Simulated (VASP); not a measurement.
# CuW (P4/mmm) in VASP: relaxation of cell and atoms with PBE

Aim: the relaxation of cell and atoms of CuW with PBE.

All numbers are computed with VASP 6.6.1; they aren't measurements. Logs are shortened: lines on timing, memory, paths and dates and some standing lists are left out, and cuts for length are marked.

## Step 1: The cell of the first run

It takes space group P4/mmm (No. 123, tetragonal). The conventional cell has a = 2.672 Å, b = 2.672 Å, c = 3.937 Å, α = 90.00°, β = 90.00°, γ = 90.00°. Within 3.5 Å of Cu (site symmetry 4/mmm) lie 4 Cu at 2.67 Å and 8 W at 2.73 Å. W (site symmetry 4/mmm) has 4 W at 2.67 Å and 8 Cu at 2.73 Å within 3.5 Å.

## Step 2: Relaxation of cell and atoms, PBE

The input, INCAR:

```
ALGO     = Normal         # electronic algorithm
EDIFF    = 1E-6           # SCF threshold, eV
EDIFFG   = -0.01          # ionic threshold
ENCUT    = 600            # plane-wave cutoff, eV
GGA      = PE             # functional
IBRION   = 2              # ionic algorithm
ISIF     = 3              # what is computed and relaxed
ISMEAR   = 0              # smearing method
LASPH    = True           # aspherical terms in the spheres
LCHARG   = False          # write CHGCAR
LREAL    = False          # projectors in reciprocal space
LWAVE    = False          # write WAVECAR
NELM     = 100            # most SCF steps
NSW      = 100            # ionic steps
PREC     = Accurate       # precision mode
SIGMA    = 0.1            # smearing width, eV
```

The input, KPOINTS:

```
k-points
0
Gamma
  20 20 14
```

The input, POSCAR:

```
CuW
1.0
    2.6715593715      0.0000000000      0.0000000000
    0.0000000000      2.6715593715      0.0000000000
    0.0000000000      0.0000000000      3.9373923062
Cu W
1 1
Direct
    0.5000000000      0.5000000000      0.5000000000
    0.0000000000      0.0000000000      0.0000000000
```

Potentials or basis: VASP PAW PBE potentials, release 64 (Cu, W_sv).

Started as:

```sh
$ cat potpaw_PBE.64/Cu/POTCAR potpaw_PBE.64/W_sv/POTCAR > POTCAR
$ mpirun -np 1 vasp_std > vasp.out
```

OUTCAR:

```text
EDIFF = 1E-6
   EDIFFG = -0.01
   ENCUT = 600
   GGA = PE
   IBRION = 2
   ISIF = 3
   ISMEAR = 0
   LASPH = True
   LREAL = False
   NELM = 100
   NSW = 100
   PREC = Accurate

 ion  position               nearest neighbor table
   1  0.500  0.500  0.500-   2 2.73   2 2.73   2 2.73   2 2.73   2 2.73   2 2.73   2 2.73   2 2.73

   2  0.000  0.000  0.000-   1 2.73   1 2.73   1 2.73   1 2.73   1 2.73   1 2.73   1 2.73   1 2.73

  LATTYP: Found a simple tetragonal cell.
 ALAT       =     2.6715593715
 C/A-ratio  =     1.4738180061

  Lattice vectors:

 A1 = (   2.6715593715,   0.0000000000,   0.0000000000)
 A2 = (   0.0000000000,   2.6715593715,   0.0000000000)
 A3 = (   0.0000000000,   0.0000000000,   3.9373923062)

Analysis of symmetry for initial positions (statically):
=====================================================================
 Subroutine PRICEL returns:
 Original cell was already a primitive cell.

 Routine SETGRP: Setting up the symmetry group for a
 simple tetragonal supercell.

 Subroutine GETGRP returns: Found 16 space group operations
 (whereof 16 operations were pure point group operations)
 out of a pool of 16 trial point group operations.

The static configuration has the point symmetry D_4h.

Analysis of symmetry for dynamics (positions and initial velocities):
=====================================================================
 Subroutine PRICEL returns:
 Original cell was already a primitive cell.

 Routine SETGRP: Setting up the symmetry group for a
 simple tetragonal supercell.

 Subroutine GETGRP returns: Found 16 space group operations
 (whereof 16 operations were pure point group operations)
 out of a pool of 16 trial point group operations.

The dynamic configuration has the point symmetry D_4h.

 Subroutine INISYM returns: Found 16 space group operations
 (whereof 16 operations are pure point group operations),
 and found     1 'primitive' translations

----------------------------------------------------------------------------------------

                                     Primitive cell

  volume of cell :      28.1021

  direct lattice vectors                    reciprocal lattice vectors
     2.671559371  0.000000000  0.000000000     0.374313223  0.000000000  0.000000000
     0.000000000  2.671559371  0.000000000     0.000000000  0.374313223  0.000000000
     0.000000000  0.000000000  3.937392306     0.000000000  0.000000000  0.253975200

  length of vectors
     2.671559371  2.671559371  3.937392306     0.374313223  0.374313223  0.253975200

  position of ions in fractional coordinates (direct lattice)
     0.500000000  0.500000000  0.500000000
     0.000000000  0.000000000  0.000000000

  ion indices of the primitive-cell ions
   primitive index   ion index
                 1           1
                 2           2

----------------------------------------------------------------------------------------

 KPOINTS: k-points

Automatic generation of k-mesh.
 Grid dimensions read from file:
 generate k-points for:   20   20   14

 Generating k-lattice:

  Cartesian coordinates                     Fractional coordinates (reciprocal lattice)
     0.018715661  0.000000000  0.000000000     0.050000000  0.000000000  0.000000000
     0.000000000  0.018715661  0.000000000     0.000000000  0.050000000  0.000000000
     0.000000000  0.000000000  0.018141086     0.000000000  0.000000000  0.071428571

  Length of vectors
     0.018715661  0.018715661  0.018141086

  Shift w.r.t. Gamma in fractional coordinates (k-lattice)
     0.000000000  0.000000000  0.000000000

 Subroutine IBZKPT returns following result:
 ===========================================

 Found    528 irreducible k-points:

 Following reciprocal coordinates:
            Coordinates               Weight
  0.000000  0.000000  0.000000      1.000000
  0.050000  0.000000  0.000000      4.000000
  0.100000  0.000000  0.000000      4.000000
  0.150000  0.000000  0.000000      4.000000
  0.200000  0.000000  0.000000      4.000000
  0.250000  0.000000  0.000000      4.000000
[... 16 lines left out ...]
  0.150000  0.100000  0.000000      8.000000
  0.200000  0.100000  0.000000      8.000000
 [... further k-points ...]
   k-points           NKPTS =    528   k-points in BZ     NKDIM =    528   number of bands    NBANDS=     16
   number of dos      NEDOS =    301   number of ions     NIONS =      2
   total plane-waves  NPLWV =  18432
   dimension x,y,z NGX =    24 NGY =   24 NGZ =   32
   dimension x,y,z NGXF=    48 NGYF=   48 NGZF=   64
   ions per type =               1   1
   NGX,Y,Z   is equivalent  to a cutoff of  14.93, 14.93, 13.51 a.u.
   NGXF,Y,Z  is equivalent  to a cutoff of  29.87, 29.87, 27.02 a.u.
 SYSTEM =  unknown system
   PREC   = accura    normal or accurate (medium, high low for compatibility)
   ISTART =      0    job   : 0-new  1-cont  2-samecut
   ICHARG =      2    charge: 1-file 2-atom 10-const
   ISPIN  =      1    spin polarized calculation?
   LNONCOLLINEAR =      F non collinear calculations
   LSORBIT =      F    spin-orbit coupling
   LASPH  =      T    aspherical Exc in radial PAW
   ENCUT  =  600.0 eV  44.10 Ry    6.64 a.u.   5.34  5.34  7.86*2*pi/ulx,y,z
   NELM   =    100;   NELMIN=  2; NELMDL= -5     # of ELM steps
   EDIFF  = 0.1E-05   stopping-criterion for ELM
   LREAL  =      F    real-space projection
   EDIFFG = -.1E-01   stopping-criterion for IOM
   NSW    =    100    number of steps for IOM
   IBRION =      2    ionic relax: 0-MD 1-quasi-New 2-CG
   NFREE  =      1    steps in history (QN), initial steepest desc. (CG)
   ISIF   =      3    stress and relaxation
   ISYM   =      2    0-nonsym 1-usesym 2-fastsym
   POTIM  = 0.5000    time-step for ionic-motion
   TEBEG  =    0.0;   TEEND  =   0.0 temperature during run
   PSTRESS=    0.0 pullay stress
   NELECT =      25.0000    total number of electrons
   NUPDOWN=      -1.0000    fix difference up-down
   EMIN   =  10.00;   EMAX   =-10.00  energy-range for DOS
   EFERMI =   0.00;   METHOD = LEGACY
   ISMEAR =     0;   SIGMA  =   0.10  broadening in eV -4-tet -1-fermi 0-gaus
   EFERMI_NEDOS =   21; number of points for ismear=-14 and -15
   IALGO  =     38    algorithm
   IMIX   =      4    mixing-type and parameters
     AMIX     =   0.40;   BMIX     =  1.00
     AMIX_MAG =   1.60;   BMIX_MAG =  1.00
  volume/ion in A,a.u.               =      14.05        94.82
  Fermi-wavevector in a.u.,A,eV,Ry     =   1.574498  2.975369 33.729431  2.479043
  Thomas-Fermi vector in A             =   2.675623
   LORBIT       =      0    0 simple, 1 ext, 2 COOP (PROOUT), +10 PAW based schemes
   GGA     = PE    functional components
   LHFCALC =     F    Hartree Fock is set to
   AEXX    =    0.0000 exact exchange contribution
   IVDW    =     0    specifies the selected vdW correction
   LEPSILON=     F    determine dielectric tensor
   LRPA    =     F    only Hartree local field effects (RPA)
 conjugate gradient relaxation of ions
 non-spin polarized calculation
 Gauss-broadening in eV      SIGMA  =   0.10
  energy-cutoff  :      600.00
  volume of cell :       28.10
 maximum number of plane-waves:       976
 NGX is ok and might be reduce to    24
   NGX = 11   NGY = 11   NGZ = 15

--------------------------------------- Ionic step        1  -------------------------------------------

 number of electron      25.0000002 magnetization

 Free energy of the ion-electron system (eV)
  ---------------------------------------------------
  ext. energy  EPLUGINS =         0.00000000
  ---------------------------------------------------
  free energy    TOTEN  =       -15.93449555 eV

  energy without entropy =      -15.92609065  energy(sigma->0) =      -15.93029310

------------------------ aborting loop because EDIFF is reached ----------------------------------------

  FORCE on cell =-STRESS in cart. coord.  units (eV):
  Direction    XX          YY          ZZ          XY          YZ          ZX
  --------------------------------------------------------------------------------------
  -------------------------------------------------------------------------------------
  Total        0.0370637      0.0370637      0.2246381      0.0000000      0.0000000      0.0000000
  in kB        2.1131067      2.1131067     12.8072454      0.0000000      0.0000000      0.0000000
  external PRESSURE =       5.6778196 kB  Pullay stress =       0.0000000 kB
[... 201 lines left out ...]
  energy  without entropy=      -15.9291070048  energy(sigma->0) =      -15.93301530

--------------------------------------- Ionic step        7  -------------------------------------------

 number of electron      25.0000004 magnetization

 Free energy of the ion-electron system (eV)
  ---------------------------------------------------
  ext. energy  EPLUGINS =         0.00000000
  ---------------------------------------------------
  free energy    TOTEN  =       -15.93695940 eV

  energy without entropy =      -15.92911997  energy(sigma->0) =      -15.93303968

 E-fermi :   9.3511     XC(G=0): -13.1392

 val. band max:        9.3423501223   @ k =   0.2000   0.1000   0.3571
 cond. band min:       9.3520694618   @ k =   0.4000   0.0000   0.0714
 fundamental gap:      0.0097193395
 Fermi energy:         9.3511386277

 k-point     1 :       0.0000    0.0000    0.0000
  band No.  band energies     occupation
      1     -64.5572      2.00000
      2     -28.8532      2.00000
      3     -28.1542      2.00000
      4     -28.1542      2.00000
      5       0.1273      2.00000
      6       3.9832      2.00000
[... 8 lines left out ...]
     15      12.4952      0.00000
     16      14.2956      0.00000
[... 420 lines left out ...]
  band No.  band energies     occupation
      1     -64.5185      2.00000
      2     -28.7936      2.00000
      3     -28.5725      2.00000
      4     -28.2363      2.00000
      5       1.4885      2.00000
      6       4.7832      2.00000
[... 8 lines left out ...]
     15      12.0898      0.00000
     16      15.8056      0.00000

 [... further k-points ...]

------------------------ aborting loop because EDIFF is reached ----------------------------------------

  FORCE on cell =-STRESS in cart. coord.  units (eV):
  Direction    XX          YY          ZZ          XY          YZ          ZX
  --------------------------------------------------------------------------------------
  -------------------------------------------------------------------------------------
  Total       -0.0007386     -0.0007386      0.0099442      0.0000000      0.0000000     -0.0000000
  in kB       -0.0419203     -0.0419203      0.5643661      0.0000000      0.0000000     -0.0000000
  external PRESSURE =       0.1601751 kB  Pullay stress =       0.0000000 kB
[... 17 lines left out ...]
  FREE ENERGIE OF THE ION-ELECTRON SYSTEM (eV)
  ---------------------------------------------------
  free  energy   TOTEN  =       -15.9369593983 eV

  energy  without entropy=      -15.9291199675  energy(sigma->0) =      -15.93303968

 reached required accuracy - stopping structural energy minimisation
```

Wall time 10 min (1 thread of Intel Xeon Platinum 8488C (Sapphire Rapids), shared host); peak memory 0.44 GiB.

What came out:

* Free energy: -15.9370 eV
* Relaxed volume: 14.12 Å³/atom
* Relaxed cell: a = 2.651 Å, b = 2.651 Å, c = 4.016 Å, α = 90.00°, β = 90.00°, γ = 90.00°
* Space group after relaxing (to 0.1 Å): P4/mmm (No. 123)
* Energy gained by relaxing: 1.2 meV/atom
* Ionic steps: 7
* Pressure after relaxing: 0.0 GPa
* Band gap on the k mesh: zero (an odd number of electrons rules out a gap without spin polarisation)

Step by step:
```tsv
step	energy change (eV)	largest force (eV/Å)	pressure (GPa)	volume (Å³)
1	0.0000	0.0000	0.57	28.10
2	-0.0003	0.0000	-0.96	28.30
3	-0.0004	0.0000	-0.41	28.24
4	-0.0011	0.0000	-0.49	28.24
5	-0.0024	0.0000	-0.11	28.23
6	-0.0024	0.0000	-0.11	28.23
7	-0.0025	0.0000	0.02	28.23
```

Final structure:
```
Cu W
1.0
     2.65147    0.00000    0.00000
     0.00000    2.65147    0.00000
     0.00000    0.00000    4.01555
Cu W
1 1
Direct
  0.50000 0.50000 0.50000
  0.00000 0.00000 0.00000
```

Levels at points of the mesh, in eV from the Fermi level:
| k point | band 9 | band 10 | band 11 | band 12 | band 13 | band 14 | band 15 | band 16 |
| --- | --- | --- | --- | --- | --- | --- | --- | --- |
| (0.00, 0.00, 0.00) | -2.97 | -2.77 | -2.36 | -1.64 | 1.21 | 3.14 | 3.14 | 4.94 |
| (0.50, 0.00, 0.00) | -3.34 | -2.83 | -2.68 | -2.29 | -0.42 | 1.22 | 3.30 | 7.83 |
| (0.50, 0.50, 0.00) | -1.94 | -1.59 | 0.52 | 0.52 | 1.82 | 2.45 | 2.45 | 7.51 |
| (0.00, 0.00, 0.50) | -3.17 | -2.76 | -2.76 | -2.34 | -0.73 | 2.23 | 2.23 | 4.91 |
| (0.50, 0.00, 0.50) | -2.89 | -2.26 | -1.52 | -0.66 | 0.33 | 1.68 | 2.18 | 3.47 |
| (0.50, 0.50, 0.50) | -2.85 | -2.85 | -2.83 | -1.94 | 2.03 | 5.74 | 7.52 | 8.27 |

Caveat: spin-orbit coupling is left out, which moves the levels of the heavy elements.
